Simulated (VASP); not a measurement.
ScPtCl4, 6 atoms in the cell. It takes space group P4/mmm (No. 123, tetragonal). The conventional cell has a = 4.424 Å, b = 4.424 Å, c = 6.256 Å, α = 90.00°, β = 90.00°, γ = 90.00°. Within 3.6 Å of Sc (site symmetry 4/mmm) lie 8 Cl at 2.71 Å. Pt (site symmetry 4/mmm) has 8 Cl at 2.71 Å within 3.6 Å. Within 3.6 Å of Cl (site symmetry 2mm) lie 2 Sc at 2.71 Å and 2 Pt at 2.71 Å and 6 Cl at 3.13 Å. 

| Property | Result |
| --- | --- |
| Program | VASP 6.6.1 |
| Task | single point |
| Functional | PBE |
| Potentials or basis | VASP PAW PBE potentials, release 64 (Sc_sv, Pt, Cl) |
| Cutoff | 520 eV |
| k mesh | 4 × 4 × 4 |
| Occupations | gaussian, width 0.1 eV |
| Spin | no spin polarisation |
| Dipole correction | no |
| Further INCAR settings | ALGO = Normal; EDIFF = 1e-07; NBANDS = 34 |

Potentials or basis: VASP PAW PBE potentials, release 64 (Sc_sv, Pt, Cl).

Command:

```console
$ cat potpaw_PBE.64/Sc_sv/POTCAR potpaw_PBE.64/Pt/POTCAR potpaw_PBE.64/Cl/POTCAR > POTCAR
$ mpirun -np 1 vasp_std > vasp.out
```

Hardware: 1 thread of Intel(R) Xeon(R) 6975P-C (Granite Rapids) (shared host).

Q: Estimate the wall time of this run.

A: Wall time 97 s on 1 thread of Intel(R) Xeon(R) 6975P-C (Granite Rapids), on a shared host, peak memory 0.27 GiB. Counts: scf iterations 18, k points 18.
